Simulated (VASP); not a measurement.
# Zn4F7 (a cell with a defect) in VASP: single point with r2SCAN

Aim: the single point of Zn4F7 (a cell with a defect) with r2SCAN.

All numbers are computed with VASP 6.6.1; they aren't measurements. Logs are shortened: lines on timing, memory, paths and dates and some standing lists are left out, and cuts for length are marked.

## (1) The cell of the first run

The cell holds a defect, 11 atoms: a = 4.843 Å, b = 4.641 Å, c = 6.340 Å, α = 91.92°, β = 89.14°, γ = 88.42°.

## (2) Single point, r2SCAN

POSCAR reads:

```
Zn4F7
1.0
    4.8419580000      0.0656600000      0.0365930000
    0.0656600000      4.6397590000     -0.0788680000
    0.0487490000     -0.1050660000      6.3386220000
Zn F
4 7
Direct
    0.0044370000      0.9944270000      0.9980600000
    0.9782890000      0.9735510000      0.5010850000
    0.5131270000      0.5058750000      0.2600300000
    0.4799730000      0.4890220000      0.7420300000
    0.3036540000      0.3274910000      0.9792980000
    0.2796450000      0.3183800000      0.5057190000
    0.2086610000      0.7915140000      0.7481880000
    0.6913100000      0.6859710000      0.9992350000
    0.7170270000      0.7504170000      0.5047810000
    0.8057600000      0.1944440000      0.2556280000
    0.7989620000      0.1563060000      0.7493390000
```

INCAR.step1 reads:

```
PREC     = Accurate       # precision mode
ENCUT    = 520            # plane-wave cutoff, eV
ISMEAR   = -5             # smearing method
SIGMA    = 0.1            # smearing width, eV
LREAL    = False          # projectors in reciprocal space
LASPH    = True           # aspherical terms in the spheres
NELM     = 100            # most SCF steps
NBANDS   = 60             # bands
NELECT   = 96.0         
GGA      = PE             # functional
ALGO     = Normal         # electronic algorithm
EDIFF    = 1E-4           # SCF threshold, eV
LWAVE    = True           # write WAVECAR
LCHARG   = False          # write CHGCAR
```

INCAR.step2 reads:

```
PREC     = Accurate       # precision mode
ENCUT    = 520            # plane-wave cutoff, eV
EDIFF    = 1E-6           # SCF threshold, eV
ISMEAR   = -1             # smearing method
SIGMA    = 0.1            # smearing width, eV
LREAL    = False          # projectors in reciprocal space
LASPH    = True           # aspherical terms in the spheres
NELM     = 100            # most SCF steps
ALGO     = Normal         # electronic algorithm
ISIF     = 2              # what is computed and relaxed
LWAVE    = False          # write WAVECAR
LCHARG   = False          # write CHGCAR
METAGGA  = R2SCAN         # meta-GGA
LMIXTAU  = True         
LORBIT   = 11             # projections on sites
NBANDS   = 60             # bands
NELECT   = 96.0         
ISTART   = 1
```

KPOINTS reads:

```
Automatic mesh
0
Gamma
  4 4 3
  0.5 0.5 0.5
```

Potentials or basis: VASP PAW PBE potentials, release 64 (Zn, F).

Launch:

```sh
$ cat potpaw_PBE.64/Zn/POTCAR potpaw_PBE.64/F/POTCAR > POTCAR
$ cp INCAR.step1 INCAR
$ mpirun -np 1 vasp_std > vasp.out
$ cp INCAR.step2 INCAR
$ mpirun -np 1 vasp_std > vasp.out
```

OUTCAR:

```text
PREC = Accurate
   ENCUT = 520
   EDIFF = 1E-6
   ISMEAR = -1
   LREAL = False
   LASPH = True
   NELM = 100
   ISIF = 2
   METAGGA = R2SCAN
   LORBIT = 11
   NELECT = 96.0
   ISTART = 1

 ion  position               nearest neighbor table
   1  0.004  0.994  0.998-  11 2.03   7 2.04  10 2.06   8 2.11   5 2.15
   2  0.978  0.974  0.501-   9 1.66  11 1.94  10 2.07   7 2.12   6 2.20
   3  0.513  0.506  0.260-  10 2.00   8 2.07   6 2.13   9 2.16   5 2.21
   4  0.480  0.489  0.742-   7 1.90   5 1.90   6 1.95   8 2.13  11 2.16   9 2.28
   5  0.304  0.327  0.979-   4 1.90   1 2.15   3 2.21
   6  0.280  0.318  0.506-   4 1.95   3 2.13   2 2.20
   7  0.209  0.792  0.748-   4 1.90   1 2.04   2 2.12
   8  0.691  0.686  0.999-   3 2.07   1 2.11   4 2.13
   9  0.717  0.750  0.505-   2 1.66   3 2.16   4 2.28
  10  0.806  0.194  0.256-   3 2.00   1 2.06   2 2.07
  11  0.799  0.156  0.749-   2 1.94   1 2.03   4 2.16

  LATTYP: Found a triclinic cell.
 ALAT       =     4.6408937690
 B/A-ratio  =     1.7197316536
 C/A-ratio  =     1.0434501794
 COS(alpha) =     0.0041034257
 COS(beta)  =     0.0275736955
 COS(gamma) =     0.6080576260

  Lattice vectors:

 A1 = (  -0.0656600000,  -4.6397590000,   0.0788680000)
 A2 = (  -0.0169110000,  -4.7448250000,   6.4174900000)
 A3 = (  -4.8419580000,  -0.0656600000,  -0.0365930000)

Analysis of symmetry for initial positions (statically):
=====================================================================
 Subroutine PRICEL returns:
 Original cell was already a primitive cell.

 Routine SETGRP: Setting up the symmetry group for a
 triclinic supercell.

 Subroutine GETGRP returns: Found  1 space group operations
 (whereof  1 operations were pure point group operations)
 out of a pool of  2 trial point group operations.

The static configuration has the point symmetry C_1 .

Analysis of symmetry for dynamics (positions and initial velocities):
=====================================================================
 Subroutine PRICEL returns:
 Original cell was already a primitive cell.

 Routine SETGRP: Setting up the symmetry group for a
 triclinic supercell.

 Subroutine GETGRP returns: Found  1 space group operations
 (whereof  1 operations were pure point group operations)
[... 138 lines left out ...]
     AMIX     =   0.40;   BMIX     =  1.00
     AMIX_MAG =   1.60;   BMIX_MAG =  1.00
  volume/ion in A,a.u.               =      12.94        87.31
  Fermi-wavevector in a.u.,A,eV,Ry     =   1.435729  2.713133 28.045912  2.061316
  Thomas-Fermi vector in A             =   2.554995
   LORBIT       =     11    0 simple, 1 ext, 2 COOP (PROOUT), +10 PAW based schemes
   METAGGA = R2SCAN    functional components
   LHFCALC =     F    Hartree Fock is set to
   AEXX    =    0.0000 exact exchange contribution
   IVDW    =     0    specifies the selected vdW correction
   LEPSILON=     F    determine dielectric tensor
   LRPA    =     F    only Hartree local field effects (RPA)
 non-spin polarized calculation
  energy-cutoff  :      520.00
  volume of cell :      142.32
 maximum number of plane-waves:      3843
   NGX = 17   NGY = 17   NGZ = 23

 number of electron      96.0000010 magnetization

 Free energy of the ion-electron system (eV)
  ---------------------------------------------------
  ext. energy  EPLUGINS =         0.00000000
  ---------------------------------------------------
  free energy    TOTEN  =       -82.26752717 eV

  energy without entropy =      -82.26752540  energy(sigma->0) =      -82.26752628

 E-fermi :  -0.5866     XC(G=0): -10.2544

 val. band max:       -1.9812297660   @ k =  -0.3750   0.1250   0.5000
 cond. band min:       0.7124104549   @ k =   0.1250  -0.1250   0.1667
 fundamental gap:      2.6936402209
 Fermi energy:        -0.5865948886

 k-point     1 :       0.1250    0.1250    0.1667
  band No.  band energies     occupation
      1     -25.3934      2.00000
      2     -24.8627      2.00000
      3     -24.6067      2.00000
      4     -24.3667      2.00000
      5     -24.1607      2.00000
      6     -23.9293      2.00000
[... 1501 lines left out ...]
     59      11.0386      0.00000
     60      11.8211      0.00000

------------------------ aborting loop because EDIFF is reached ----------------------------------------

  FORCE on cell =-STRESS in cart. coord.  units (eV):
  Direction    XX          YY          ZZ          XY          YZ          ZX
  --------------------------------------------------------------------------------------
  -------------------------------------------------------------------------------------
  Total       -5.3841910     -5.2279674     -9.2748580      1.0434230      0.5054890     -0.0340501
  in kB      -60.6111182    -58.8524723   -104.4092819     11.7460604      5.6904098     -0.3833099
  external PRESSURE =     -74.6242908 kB  Pullay stress =       0.0000000 kB

 VOLUME and BASIS-vectors are now :
 -----------------------------------------------------------------------------
  energy-cutoff  :      520.00
  volume of cell :      142.32
      direct lattice vectors                 reciprocal lattice vectors
     4.841958000  0.065660000  0.036593000     0.206580418 -0.002951281 -0.001637685
     0.065660000  4.639759000 -0.078868000    -0.002951280  0.215631342  0.003596901
     0.048749000 -0.105066000  6.338622000    -0.001229314  0.002700020  0.157817205

 POSITION                                       TOTAL-FORCE (eV/Angst)
 -----------------------------------------------------------------------------------
      0.13543      4.50933      6.24806        -0.751865      0.754086     -1.322307
      4.82519      4.52863      3.13520         4.505495      4.357146      0.834999
      2.53043      2.35351      1.62711         0.492981     -0.709706     -0.631232
      2.39229      2.22250      4.68244         1.684735     -0.435936      0.342956
      1.53952      1.43653      6.19268        -0.815858     -0.892537      2.095853
      1.39959      1.44243      3.19068         0.141900     -0.220764     -1.620706
      1.09877      3.60753      4.68769        -0.716704      1.129437      0.047472
      3.44105      3.12315      6.30497         0.254463      0.276524      0.942829
      3.54569      3.47580      3.16667        -5.091305     -5.078451     -1.012600
      3.92668      0.92822      1.63448         0.684674     -0.429250     -0.373794
      3.91533      0.69895      4.76669        -0.388515      1.249451      0.696532
 -----------------------------------------------------------------------------------
    total drift:                               -0.035257     -0.051647      0.022267

  FREE ENERGIE OF THE ION-ELECTRON SYSTEM (eV)
  ---------------------------------------------------
  free  energy   TOTEN  =       -82.2675271699 eV

  energy  without entropy=      -82.2675253957  energy(sigma->0) =      -82.26752628

 total charge

# of ion       s       p       d       tot
------------------------------------------
    1        0.285   0.265   9.890  10.440
    2        0.372   0.437   9.978  10.788
    3        0.283   0.252   9.885  10.420
    4        0.308   0.354   9.959  10.621
    5        1.738   4.356   0.000   6.095
    6        1.738   4.343   0.000   6.081
    7        1.739   4.377   0.000   6.116
    8        1.738   4.341   0.000   6.079
    9        1.742   4.408   0.000   6.150
   10        1.737   4.361   0.000   6.098
   11        1.738   4.381   0.000   6.119
--------------------------------------------------
tot         13.419  31.875  39.712  85.006
```

It took 7.3 min on 1 thread of Intel Xeon Platinum 8488C (Sapphire Rapids), shared host; peak memory 0.33 GiB.

Results:

```
Free energy                                           : -82.2675 eV
Largest force                                         : 7.262 eV/Å
Valence electrons inside the program's atomic spheres : Zn 10.44, 10.79, 10.42, 10.62; F 6.09, 6.08, 6.12, 6.15, 6.10 (each value once)
```

Forces in eV/Å, atoms in the order of the input:
```
Zn  -0.752  0.754 -1.322
Zn   4.505  4.357  0.835
Zn   0.493 -0.710 -0.631
Zn   1.685 -0.436  0.343
F   -0.816 -0.893  2.096
F    0.142 -0.221 -1.621
F   -0.717  1.129  0.047
F    0.254  0.277  0.943
F   -5.091 -5.078 -1.013
F    0.685 -0.429 -0.374
F   -0.389  1.249  0.697
```

Levels at points of the mesh, in eV from the Fermi level:
| k point | band 45 | band 46 | band 47 | band 48 | band 49 | band 50 | band 51 | band 52 |
| --- | --- | --- | --- | --- | --- | --- | --- | --- |
| (0.12, 0.12, 0.17) | -2.38 | -2.23 | -1.84 | -1.58 | 1.34 | 5.02 | 5.90 | 6.50 |

Caveat: the cell carries a net charge on a neutralising background, which shifts energy and pressure; the cell is charged against a uniform background, so pressure and absolute levels hang on convention; the PAW data sets were made with another functional, which shifts forces and pressure a little.
